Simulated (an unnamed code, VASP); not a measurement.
**MoH6: VASP beside the unnamed code**

```
H Mo
1.0
     2.83252    0.00000    0.00000
    -1.41626    2.45304    0.00000
     0.00000    0.00000   23.06292
H Mo
12 2
Direct
  0.00000 0.00000 0.90565
  0.00000 0.00000 0.09435
  0.66667 0.33333 0.64803
  0.66667 0.33333 0.61563
  0.33333 0.66667 0.77991
  0.33333 0.66667 0.74750
  0.00000 0.00000 0.48380
  0.00000 0.00000 0.51620
  0.66667 0.33333 0.22009
  0.66667 0.33333 0.25250
  0.33333 0.66667 0.35197
  0.33333 0.66667 0.38437
  0.66667 0.33333 0.95034
  0.33333 0.66667 0.04966
```

Alike in both runs: functional PBE; k mesh 12 × 12 × 2; occupations gaussian, width 0.1 eV; no spin polarisation.

The unnamed code relaxed the structure, and its values are those at the end. VASP's run is a single point on that final structure, the one shown.

```csv
,VASP,unnamed code
version,VASP 6.6.1,unnamed code
potentials or method,"VASP PAW PBE potentials, release 64 (H, Mo_sv)","scalar-relativistic, plane waves, PAW"
plane-wave cutoff (eV),520,420
valence electrons in the cell,40,40
```

|  | VASP | unnamed code | unnamed code less VASP |
| --- | --- | --- | --- |
| gap on the k mesh at the Fermi level (eV) | none | none | - |
| pressure (GPa) | -0.1 | 0.0 | +0.11 |
| rms of the force components (eV/Å) | 0.007 | 0.001 | -0.0056 |

A gap of «none» marks a metal or a gap that the smearing closes.

Cost of the runs:

- unnamed code: 21 s of wall time on 1 thread of an Intel Xeon at 2.7 GHz, started by `dft run input.yaml --threads 1 --pin off --max-ram 2560MiB --backend cpu --events-out ev --progress --plain --runs-dir out`.

Each time is that of a single run on a host shared with other jobs, which can slow it. The unnamed code's time covers its whole relaxation, of 2 steps. The unnamed code was a development build. These times show the scale of the cost.
